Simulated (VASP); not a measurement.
Here is a VASP 6.6.1 calculation.

Contents of INCAR:

```
PREC = Accurate ; ENCUT = 600
EDIFF = 1E-6 ; ISMEAR = 0
SIGMA = 0.1 ; LREAL = F
LASPH = T ; NELM = 100
ALGO = Fast ; ISIF = 3
LWAVE = F ; LCHARG = F
GGA = PS ; IBRION = 2
NSW = 100 ; EDIFFG = -0.005
```

KPOINTS

```
Automatic mesh
0
Gamma
  8 8 8
```

The input POSCAR:

```
W
1.0
    5.0622703800      0.0000000000      0.0000000000
    0.0000000000      5.0622703800      0.0000000000
    0.0000000000      0.0000000000      5.0622703800
W
8
Direct
    0.2500000000      0.0000000000      0.5000000000
    0.7500000000      0.0000000000      0.5000000000
    0.0000000000      0.5000000000      0.2500000000
    0.0000000000      0.5000000000      0.7500000000
    0.5000000000      0.7500000000      0.0000000000
    0.5000000000      0.2500000000      0.0000000000
    0.0000000000      0.0000000000      0.0000000000
    0.5000000000      0.5000000000      0.5000000000
```

Potentials or basis: VASP PAW PBE potentials, release 64 (W_sv).

Launch:

```bash
$ cat potpaw_PBE.64/W_sv/POTCAR > POTCAR
$ mpirun -np 1 vasp_std > vasp.out
```

Estimate the band gap on the k mesh.

zero (bands 56 and 57 overlap by 0.92 eV).

Estimate the space group after relaxing (to 0.1 Å).

Pm-3n (No. 223).

What does it give for the relaxed cell?

a = 5.036 Å, b = 5.036 Å, c = 5.036 Å, α = 90.00°, β = 90.00°, γ = 90.00°.

What does it give for the relaxed volume?

15.97 Å³/atom.

Final structure:
```
W
1.0
     5.03615    0.00000    0.00000
     0.00000    5.03615    0.00000
     0.00000    0.00000    5.03615
W
8
Direct
  0.25000 0.00000 0.50000
  0.75000 0.00000 0.50000
  0.00000 0.50000 0.25000
  0.00000 0.50000 0.75000
  0.50000 0.75000 0.00000
  0.50000 0.25000 0.00000
  0.00000 0.00000 0.00000
  0.50000 0.50000 0.50000
```

Caveat: the PAW data sets were made with another functional, which shifts forces and pressure a little; spin-orbit coupling is left out, which moves the levels of the heavy elements.

The PBEsol cell relaxation behind this (8 atoms in its input) needed 9.6 min of wall time on one MPI rank of Intel Xeon 6975P-C (Granite Rapids). The host was shared with other jobs, which can slow a run.
